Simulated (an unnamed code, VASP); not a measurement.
**HfB2: VASP beside the unnamed code**

The input INCAR:

```
PREC     = Accurate       # precision mode
ENCUT    = 600            # plane-wave cutoff, eV
EDIFF    = 1E-6           # SCF threshold, eV
ISMEAR   = -1             # smearing method
SIGMA    = 0.1            # smearing width, eV
LREAL    = F              # projectors in reciprocal space
LASPH    = T              # aspherical terms in the spheres
NELM     = 100            # most SCF steps
ALGO     = Normal         # electronic algorithm
ISIF     = 3              # what is computed and relaxed
LWAVE    = F              # write WAVECAR
LCHARG   = F              # write CHGCAR
IBRION   = 2              # ionic algorithm
NSW      = 80             # ionic steps
EDIFFG   = -0.01          # ionic threshold
```

KPOINTS

```
Automatic mesh
0
Gamma
  12 12 9
```

POSCAR

```
HfB2
1.0
    3.1400000000      0.0000000000      0.0000000000
   -1.5700000000      2.7193197700      0.0000000000
    0.0000000000      0.0000000000      3.4800000000
Hf B
1 2
Direct
    0.0000000000      0.0000000000      0.0000000000
    0.3333333300      0.6666666700      0.5000000000
    0.6666666700      0.3333333300      0.5000000000
```

Input for the unnamed code:

```yaml
crystal:
  lattice:
    - [3.14, 0.0, 0.0]
    - [-1.57, 2.71931977, 0.0]
    - [0.0, 0.0, 3.48]
  atoms:
    - { symbol: Hf, position: [0.0, 0.0, 0.0] }
    - { symbol: B, position: [0.33333333, 0.66666667, 0.5] }
    - { symbol: B, position: [0.66666667, 0.33333333, 0.5] }
  symmetry: { tolerance: 0.0003 }
hamiltonian:
  xc: lda
  pseudopotentials: { kind: paw, paw: { folder: soft_1 } }
basis:
  ecutwfc: 420
magnetization:
  spin_polarized: false
scf:
  occupations: { method: fermi_dirac, width: 0.1 }
kpoints:
  mp_grid: { grid: [12, 12, 9], shift: [0, 0, 0] }
output:
  forces: true
  stress: true
  eigenvalues: true
relax:
  max_steps: 60
  cell: {}
```

Alike in both runs: task relaxation of cell and atoms; functional LDA; k mesh 12 × 12 × 9; occupations fermi-dirac, width 0.1 eV; no spin polarisation.

```csv
,VASP,unnamed code
version,VASP 6.6.1,unnamed code
potentials or method,"VASP PAW LDA potentials, release 64 (Hf_pv, B), cutoff 600 eV",PAW plane waves
valence electrons in the cell,16,32
```

The unnamed code gave:

- gap on the k mesh at the Fermi level, each at its own relaxed structure (eV): none
- relaxed volume (Å³/atom): 9.51
- relaxed cell length with the largest relative difference (Å): 3.424

**Question.** Estimate VASP's values.

**Answer.** gap on the k mesh at the Fermi level, each at its own relaxed structure (eV): none; relaxed volume (Å³/atom): 9.53; relaxed cell length with the largest relative difference (Å): 3.430.

LDA's correlation is that of Perdew and Zunger in VASP and of Perdew and Wang (1992) in the unnamed code. A gap of «none» marks a metal or a gap that the smearing closes. VASP's potentials hold 16 valence electrons a cell and the unnamed code's 32, so a difference there can come from the potentials and not from the codes.

Neither program's run includes spin-orbit coupling.

How long it took:

|  | VASP | unnamed code |
| --- | --- | --- |
| wall time | not given | 11 s |
| run on | 1 core | 2 threads |
| processor | AMD EPYC 7R43 (Zen 3) | Arm Neoverse V1 |
| launch command | `mpirun -np 1 vasp_std > vasp.out` | `dft run input.yaml --threads 2 --pin off --max-ram 5632MiB --backend cpu --events-out ev --progress --plain --runs-dir out` |

Each run was timed once on a host shared with other jobs, which can slow it. The unnamed code's time covers its whole relaxation, of 6 steps. The unnamed code was a development build.
